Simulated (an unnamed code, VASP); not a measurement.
**BP: VASP beside the unnamed code**

```
CELL_PARAMETERS angstrom
2.26827 -2.26827 0.00000
2.26827 0.00000 -2.26827
9.07307 9.07307 9.07307
ATOMIC_POSITIONS crystal
B 0.00000 0.00000 0.50000
B 0.33333 0.33333 0.33333
B 0.66667 0.66667 0.66667
B 0.00000 0.00000 0.00000
B 0.33333 0.33333 0.83333
B 0.66667 0.66667 0.16667
P 0.66667 0.66667 0.54167
P 0.00000 0.00000 0.37500
P 0.33333 0.33333 0.70833
P 0.66667 0.66667 0.04167
P 0.00000 0.00000 0.87500
P 0.33333 0.33333 0.20833
```

Alike in both runs: task single point; functional r2SCAN; k mesh 10 × 10 × 2; occupations gaussian, width 0.05 eV; no spin polarisation.

|  | VASP | unnamed code |
| --- | --- | --- |
| version | VASP 6.6.1 | unnamed code |
| potentials or method | VASP PAW PBE potentials, release 64 (B, P), cutoff 520 eV | scalar-relativistic, plane waves, PAW |
| valence electrons in the cell | 48 | 48 |

|  | VASP | unnamed code | unnamed code less VASP |
| --- | --- | --- | --- |
| gap on the k mesh at the Fermi level (eV) | 1.47 | 1.44 | -0.030 |
| least direct gap on the mesh (eV) | 3.13 | 3.10 | -0.025 |
| pressure (GPa) | -0.5 | 0.0 | +0.51 |

VASP's potentials were made for PBE, not for r2SCAN.

Time and hardware:

|  | VASP | unnamed code |
| --- | --- | --- |
| wall time | not given | 9.2 s |
| run on | 1 core | 2 threads |
| processor | Intel Xeon Platinum 8375C (Ice Lake) | virtual AMD Turin (Zen 5) |
| launch command | `mpirun -np 1 vasp_std > vasp.out` | `dft run input.yaml --threads 2 --pin off --max-ram 5120MiB --backend cpu --events-out ev --progress --plain --runs-dir out` |

Each time is that of a single run on a host shared with other jobs, which can slow it. A time includes anything else that the run computed. The unnamed code was a development build.
